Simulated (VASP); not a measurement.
# Si (R-3m) in VASP: single point with PBE

Aim: the single point of Si with PBE.

Everything below comes from runs of VASP 6.6.1. Logs are shortened: lines on timing, memory, paths and dates and some standing lists are left out, and cuts for length are marked.

## Step 1: The cell of the first run

The structure is trigonal, space group R-3m (No. 166). The conventional cell has a = 3.894 Å, b = 3.894 Å, c = 9.447 Å, α = 90.00°, β = 90.00°, γ = 120.00°. Si (site symmetry 3m) has 4 Si at 2.37 to 2.38 Å within 3.1 Å.

## Step 2: Single point, PBE

The input, INCAR:

```
SYSTEM = Si
  ALGO = Normal
  EDIFF = 1E-6
  ENCUT = 500
  GGA = PE
  GGA_COMPAT = .False.
  ISIF = 2
  ISMEAR = 0
  LASPH = .True.
  LCHARG = .True.
  LELF = .True.
  LREAL = .False.
  LVHAR = .True.
  LWAVE = .False.
  NBANDS = 11
  NELM = 120
  PREC = Accurate
  SIGMA = 0.02
```

The input, KPOINTS:

```
k-points
0
Gamma
  9 9 9
  0 0 0
```

The input, POSCAR:

```
Si
1.0
    3.8938964361      0.0000000000      0.0000000000
   -1.9469482181      3.3722132334      0.0000000000
    1.9469482181     -1.1240710778      3.1489540799
Si
2
Direct
    0.0004044442     -0.0004044442     -0.0012133327
    0.7495955558      0.2504044442      0.7512133327
```

Potentials or basis: VASP PAW PBE potentials, release 64 (Si).

Launch:

```bash
$ cat potpaw_PBE.64/Si/POTCAR > POTCAR
$ mpirun -np 1 vasp_std > vasp.out
```

OUTCAR:

```text
SYSTEM = Si
   EDIFF = 1E-6
   ENCUT = 500
   GGA = PE
   ISIF = 2
   ISMEAR = 0
   LASPH = .True.
   LREAL = .False.
   NELM = 120
   PREC = Accurate

 ion  position               nearest neighbor table
   1  0.000  1.000  0.999-   2 2.37   2 2.38   2 2.38   2 2.38
   2  0.750  0.250  0.751-   1 2.37   1 2.38   1 2.38   1 2.38

  LATTYP: Found a trigonal (rhomboedric) cell.
 ALAT       =     3.8691155254
 COS(alpha) =     0.4935746894

  Lattice vectors:

 A1 = (   0.0000000000,   2.2481421556,   3.1489540799)
 A2 = (  -1.9469482180,  -1.1240710778,   3.1489540799)
 A3 = (   1.9469482181,  -1.1240710778,   3.1489540799)

Analysis of symmetry for initial positions (statically):
=====================================================================
 Subroutine PRICEL returns:
 Original cell was already a primitive cell.

 Routine SETGRP: Setting up the symmetry group for a
 trigonal (rhombohedral) supercell.

 Subroutine GETGRP returns: Found 12 space group operations
 (whereof  6 operations were pure point group operations)
 out of a pool of 12 trial point group operations.

The static configuration has the point symmetry C_3v.
 The point group associated with its full space group is D_3d.

Analysis of symmetry for dynamics (positions and initial velocities):
=====================================================================
 Subroutine PRICEL returns:
 Original cell was already a primitive cell.

 Routine SETGRP: Setting up the symmetry group for a
 trigonal (rhombohedral) supercell.

 Subroutine GETGRP returns: Found 12 space group operations
 (whereof  6 operations were pure point group operations)
 out of a pool of 12 trial point group operations.

The dynamic configuration has the point symmetry C_3v.
 The point group associated with its full space group is D_3d.

 Subroutine INISYM returns: Found 12 space group operations
 (whereof  6 operations are pure point group operations),
 and found     1 'primitive' translations

----------------------------------------------------------------------------------------

                                     Primitive cell

  volume of cell :      41.3491

  direct lattice vectors                    reciprocal lattice vectors
     3.893896436  0.000000000  0.000000000     0.256812172  0.148270576 -0.105855254
    -1.946948218  3.372213233  0.000000000     0.000000000  0.296541153  0.105855254
     1.946948218 -1.124071078  3.148954080     0.000000000  0.000000000  0.317565761

  length of vectors
     3.893896436  3.893896436  3.869115525     0.314868211  0.314868211  0.317565761

  position of ions in fractional coordinates (direct lattice)
     0.000404444  0.999595556  0.998786667
[... 90 lines left out ...]
   NUPDOWN=      -1.0000    fix difference up-down
   EMIN   =  10.00;   EMAX   =-10.00  energy-range for DOS
   EFERMI =   0.00;   METHOD = LEGACY
   ISMEAR =     0;   SIGMA  =   0.02  broadening in eV -4-tet -1-fermi 0-gaus
   EFERMI_NEDOS =   21; number of points for ismear=-14 and -15
   IALGO  =     38    algorithm
   IMIX   =      4    mixing-type and parameters
     AMIX     =   0.40;   BMIX     =  1.00
     AMIX_MAG =   1.60;   BMIX_MAG =  1.00
  volume/ion in A,a.u.               =      20.67       139.52
  Fermi-wavevector in a.u.,A,eV,Ry     =   0.946854  1.789294 12.198059  0.896532
  Thomas-Fermi vector in A             =   2.074891
   LORBIT       =      0    0 simple, 1 ext, 2 COOP (PROOUT), +10 PAW based schemes
   GGA     = PE    functional components
   LHFCALC =     F    Hartree Fock is set to
   AEXX    =    0.0000 exact exchange contribution
   IVDW    =     0    specifies the selected vdW correction
   LEPSILON=     F    determine dielectric tensor
   LRPA    =     F    only Hartree local field effects (RPA)
 non-spin polarized calculation
 Gauss-broadening in eV      SIGMA  =   0.02
  energy-cutoff  :      500.00
  volume of cell :       41.35
 maximum number of plane-waves:      1059
   NGX = 15   NGY = 15   NGZ = 15

 number of electron       8.0000000 magnetization

 Free energy of the ion-electron system (eV)
  ---------------------------------------------------
  ext. energy  EPLUGINS =         0.00000000
  ---------------------------------------------------
  free energy    TOTEN  =       -10.84568699 eV

  energy without entropy =      -10.84568699  energy(sigma->0) =      -10.84568699

 E-fermi :   5.6745     XC(G=0):  -9.2835

 val. band max:        5.5602451450   @ k =   0.0000   0.0000   0.0000
 cond. band min:       6.1443820022   @ k =  -0.4444   0.4444  -0.0000
 fundamental gap:      0.5841368573
 Fermi energy:         5.6744782832

 k-point     1 :       0.0000    0.0000    0.0000
  band No.  band energies     occupation
      1      -6.2335      2.00000
      2       5.4791      2.00000
      3       5.4791      2.00000
      4       5.5602      2.00000
      5       8.0232      0.00000
      6       8.0232      0.00000
      7       8.0984      0.00000
      8       8.5428      0.00000
      9      13.2095      0.00000
     10      13.2095      0.00000
     11      13.3412      0.00000
[... 309 lines left out ...]
 k-point    24 :       0.4444    0.4444   -0.0000
  band No.  band energies     occupation
      1      -2.2756      2.00000
      2      -2.0783      2.00000
      3       2.1723      2.00000
      4       2.8643      2.00000
      5       6.4201      0.00000
      6       7.1241      0.00000
      7      14.4921      0.00000
      8      14.8525      0.00000
      9      15.2427      0.00000
     10      15.5429      0.00000
     11      18.6467      0.00000

 [... further k-points ...]

------------------------ aborting loop because EDIFF is reached ----------------------------------------

  FORCE on cell =-STRESS in cart. coord.  units (eV):
  Direction    XX          YY          ZZ          XY          YZ          ZX
  --------------------------------------------------------------------------------------
  -------------------------------------------------------------------------------------
  Total       -0.3737029     -0.3737029     -0.0108204      0.0000000      0.0000000     -0.0000000
  in kB      -14.4800903    -14.4800903     -0.4192641      0.0000000      0.0000000     -0.0000000
  external PRESSURE =      -9.7931482 kB  Pullay stress =       0.0000000 kB

 VOLUME and BASIS-vectors are now :
 -----------------------------------------------------------------------------
  energy-cutoff  :      500.00
  volume of cell :       41.35
      direct lattice vectors                 reciprocal lattice vectors
     3.893896436  0.000000000  0.000000000     0.256812172  0.148270576 -0.105855254
    -1.946948218  3.372213233  0.000000000     0.000000000  0.296541153  0.105855254
     1.946948218 -1.124071078  3.148954080     0.000000000  0.000000000  0.317565761

 POSITION                                       TOTAL-FORCE (eV/Angst)
 -----------------------------------------------------------------------------------
     -0.00000      2.24814      3.14513         0.000000     -0.000000      0.001489
      3.89390     -0.00000      2.36554        -0.000000      0.000000     -0.001489
 -----------------------------------------------------------------------------------
    total drift:                               -0.000000      0.000000     -0.000000

  FREE ENERGIE OF THE ION-ELECTRON SYSTEM (eV)
  ---------------------------------------------------
  free  energy   TOTEN  =       -10.8456869859 eV

  energy  without entropy=      -10.8456869859  energy(sigma->0) =      -10.84568699
```

OSZICAR:

```text
N       E                     dE             d eps       ncg     rms          rms(c)
DAV:   1     0.495886418772E+01    0.49589E+01   -0.30467E+03  1870   0.539E+02
DAV:   2    -0.105444869283E+02   -0.15503E+02   -0.14902E+02  2406   0.818E+01
DAV:   3    -0.110046826451E+02   -0.46020E+00   -0.45901E+00  2399   0.117E+01
DAV:   4    -0.110081501510E+02   -0.34675E-02   -0.34670E-02  2227   0.125E+00
DAV:   5    -0.110081866711E+02   -0.36520E-04   -0.36519E-04  2338   0.121E-01    0.468E+00
DAV:   6    -0.108963916610E+02    0.11180E+00   -0.62052E-02  2125   0.103E+00    0.285E+00
DAV:   7    -0.108441548672E+02    0.52237E-01   -0.12287E-01  2172   0.155E+00    0.160E-01
DAV:   8    -0.108454449322E+02   -0.12901E-02   -0.56918E-03  2139   0.404E-01    0.792E-02
DAV:   9    -0.108456602765E+02   -0.21534E-03   -0.21050E-04  2327   0.874E-02    0.571E-02
DAV:  10    -0.108456856869E+02   -0.25410E-04   -0.21867E-05  2193   0.267E-02    0.521E-03
DAV:  11    -0.108456867413E+02   -0.10544E-05   -0.24112E-06  2278   0.818E-03    0.321E-03
DAV:  12    -0.108456869859E+02   -0.24464E-06   -0.26731E-07  1396   0.325E-03
   1 F= -.10845687E+02 E0= -.10845687E+02  d E =-.105130E-18
```

stdout:

```text
POSCAR found type information on POSCAR Si
 POSCAR found :  1 types and       2 ions
 scaLAPACK will be used
 LDA part: xc-table for (Slater+PW92), standard interpolation
 POSCAR, INCAR and KPOINTS ok, starting setup
 FFT: planning ... GRIDC
 FFT: planning ... GRID_SOFT
 FFT: planning ... GRID
 WAVECAR not read
 entering main loop
```

Run time: 33 s. Hardware: 1 thread of Intel Xeon 8481C, shared host; peak memory 0.16 GiB.

What came out:

* Free energy: -10.8457 eV
* Pressure: -1.0 GPa
* Band gap on the k mesh: 0.58 eV (least direct gap 2.46 eV)

Levels at points of the mesh, in eV from the valence-band top:
```
           k point  band 2  band 3  band 4  band 5  band 6  band 7
(0.00, 0.00, 0.00)   -0.08   -0.08    0.00    2.46    2.46    2.54
```
